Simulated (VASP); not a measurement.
CaPbF6:

```
Ca Pb F
1.0
     0.00000    4.23800    4.23800
     4.23800    0.00000    4.23800
     4.23800    4.23800    0.00000
Ca Pb F
1 1 6
Direct
  0.50000 0.50000 0.50000
  0.00000 0.00000 0.00000
  0.75000 0.25000 0.25000
  0.25000 0.75000 0.25000
  0.25000 0.75000 0.75000
  0.75000 0.25000 0.75000
  0.25000 0.25000 0.75000
  0.75000 0.75000 0.25000
```

| Property | Result |
| --- | --- |
| Program | VASP 6.6.1 |
| Task | relaxation of cell and atoms |
| Functional | LDA |
| Potentials or basis | VASP PAW LDA potentials, release 64 (Ca_sv, Pb_d, F) |
| Cutoff | 600 eV |
| k mesh | 5 × 5 × 5 |
| Occupations | fermi-dirac, width 0.05 eV |
| Spin | no spin polarisation |

At the start: pressure -1.4 GPa; volume 19.03 Å³/atom.

Question: Where does the relaxation end?

Answer: Over 6 steps the energy falls by 39.9 meV/atom and the volume is 19.19 Å³/atom (+0.8 %); space group Fm-3m (No. 225, to 0.1 Å) before and after.

Step by step:
```
step  energy change (eV)  largest force (eV/Å)  pressure (GPa)  volume (Å³)
   1              0.0000                1.5471           -1.40       152.23
   2             -0.2673                0.4054            3.04       148.59
   3             -0.2946                0.0949            1.73       149.40
   4             -0.3191                0.0508           -0.02       153.38
   5             -0.3192                0.0489           -0.10       153.59
   6             -0.3194                0.0200            0.05       153.52
```

Final structure:
```cif
data_structure
_symmetry_space_group_name_H-M 'P 1'
_symmetry_Int_Tables_number 1
_cell_length_a 6.0103
_cell_length_b 6.0103
_cell_length_c 6.0103
_cell_angle_alpha 60.000
_cell_angle_beta 60.000
_cell_angle_gamma 60.000
_cell_volume 153.52
loop_
_atom_site_label
_atom_site_type_symbol
_atom_site_fract_x
_atom_site_fract_y
_atom_site_fract_z
_atom_site_occupancy
Ca1 Ca 0.50000 0.50000 0.50000 1
Pb1 Pb 0.00000 0.00000 0.00000 1
F1 F 0.75824 0.24176 0.24176 1
F2 F 0.24176 0.75824 0.24176 1
F3 F 0.24176 0.75824 0.75824 1
F4 F 0.75824 0.24176 0.75824 1
F5 F 0.24176 0.24176 0.75824 1
F6 F 0.75824 0.75824 0.24176 1
```

Run time: a run of the LDA cell relaxation behind this (8 atoms in its input) took 3 min (wall time) on one MPI rank of Intel Xeon 6975P-C (Granite Rapids). The command was `mpirun -np 1 vasp_std > vasp.out`. The host was shared with other jobs.
